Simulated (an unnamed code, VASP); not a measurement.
AlH4: VASP beside the unnamed code

INCAR

```
SYSTEM = AlH4
PREC = Accurate
ENCUT = 600
EDIFF = 1E-6
ISMEAR = 0
SIGMA = 0.1
LREAL = .FALSE.
LASPH = .TRUE.
NELM = 80
ALGO = Normal
ISIF = 3
LWAVE = .FALSE.
LCHARG = .FALSE.
GGA = PE
IBRION = 2
NSW = 90
EDIFFG = -0.04
```

KPOINTS

```
regular mesh
0
G
  6 6 6
  0 0 0
```

POSCAR

```
AlH4
1.0
   -2.2505692000      2.2505692000      2.2505692000
    2.2505692000     -2.2505692000      2.2505692000
    2.2505692000      2.2505692000     -2.2505692000
Al H
1 4
Direct
    0.0000000000      0.0000000000      0.0000000000
    0.0000000000      0.0000000000      0.5000000000
    0.0000000000      0.5000000000      0.0000000000
    0.5000000000      0.0000000000      0.0000000000
    0.5000000000      0.5000000000      0.5000000000
```

Input for the unnamed code:

```yaml
crystal:
  lattice:
    - [-2.2505692, 2.2505692, 2.2505692]
    - [2.2505692, -2.2505692, 2.2505692]
    - [2.2505692, 2.2505692, -2.2505692]
  atoms:
    - { symbol: Al, position: [0.0, 0.0, 0.0] }
    - { symbol: H, position: [0.0, 0.0, 0.5] }
    - { symbol: H, position: [0.0, 0.5, 0.0] }
    - { symbol: H, position: [0.5, 0.0, 0.0] }
    - { symbol: H, position: [0.5, 0.5, 0.5] }
basis:
  ecutwfc: 420
kpoints:
  mp_grid: { grid: [6, 6, 6] }
hamiltonian:
  xc: pbe
scf:
  occupations: { method: gaussian, width: 0.1 }
  lower_state_search: "off"
output:
  forces: true
  stress: true
  eigenvalues: true
relax:
  adjacent_minimum: "off"
  f_tol: 0.04
  max_steps: 70
  cell: { stress_tol: 0.4 }
```

Change from the starting cell: species swapped into the MnGa4 type (Im-3m, No. 229).

Alike in both runs: task relaxation of cell and atoms; functional PBE; k mesh 6 × 6 × 6; occupations gaussian, width 0.1 eV; no spin polarisation.

```csv
,VASP,unnamed code
version,VASP 6.6.1,unnamed code
potentials or method,"VASP PAW PBE potentials, release 64 (Al, H), cutoff 600 eV","scalar-relativistic, plane waves, PAW"
valence electrons in the cell,7,7
```

VASP gave:

| Property | Result |
| --- | --- |
| gap on the k mesh at the Fermi level, each at its own relaxed structure (eV) | none |
| relaxed volume (Å³/atom) | 7.11 |
| relaxed cell length with the largest relative difference (Å) | 3.588 |

Task: Which values does the unnamed code return?

Result: gap on the k mesh at the Fermi level, each at its own relaxed structure (eV): none; relaxed volume (Å³/atom): 7.15; relaxed cell length with the largest relative difference (Å): 3.594.

A gap of «none» marks a metal or a gap that the smearing closes.

Noted on VASP's run: the volume moved by over 15 %.

Cost of the runs:

- unnamed code: 6.4 s of wall time on 1 thread of an Intel Xeon at 2.7 GHz, started by `dft run input.yaml --threads 1 --pin off --max-ram 2560MiB --backend cpu --events-out ev --progress --plain --runs-dir out`.

Each run was timed once on a host shared with other jobs, which can slow it. The unnamed code's time covers its whole relaxation, of 7 steps. The unnamed code was a development build.
